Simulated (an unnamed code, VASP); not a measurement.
**One calculation of BaTiO3, two programs**

```xyz
5
Lattice="3.8585 0.0000 0.0000 0.0000 3.8585 0.0000 0.0000 0.0000 4.3408" Properties=species:S:1:pos:R:3 pbc="T T T"
Ba    0.0000    0.0000    0.0000
Ti    1.9292    1.9292    2.1704
O     1.9292    1.9292    0.0000
O     1.9292    0.0000    2.1704
O     0.0000    1.9292    2.1704
```

Change from the starting cell: strain -0.040 along x and y, +0.080 along z, atoms carried along.

Alike in both runs: task single point; functional PBE; k mesh 8 × 8 × 8; occupations gaussian, width 0.05 eV; no spin polarisation.

```csv
,VASP,unnamed code
version,VASP 6.6.1,unnamed code
potentials or method,"VASP PAW PBE potentials, release 64 (Ba_sv, Ti_sv, O_h)","scalar-relativistic, plane waves, PAW"
plane-wave cutoff (eV),1340,420
valence electrons in the cell,40,40
```

```csv
,VASP,unnamed code,unnamed code less VASP
gap on the k mesh at the Fermi level (eV),1.52,1.57,+0.045
least direct gap on the mesh (eV),1.77,1.81,+0.039
pressure (GPa),5.6,4.0,-1.63
"traceless stress, the component that is largest in VASP (GPa)",-13.62,-13.06,+0.560
```

Spin-orbit coupling is off throughout.

How long it took:

|  | VASP | unnamed code |
| --- | --- | --- |
| wall time | not given | 3.5 s |
| run on | 1 core | 2 threads |
| processor | Intel Xeon Platinum 8124M (Skylake/Cascade Lake) | Intel Xeon Platinum 8259CL (Skylake/Cascade Lake) |
| launch command | `mpirun -np 1 vasp_std > vasp.out` | `dft run input.yaml --threads 2 --pin off --max-ram 5120MiB --backend cpu --events-out ev --progress --plain --runs-dir out` |

Each run was timed once on a host shared with other jobs, which can slow it. A time includes anything else that the run computed. The unnamed code was a development build.
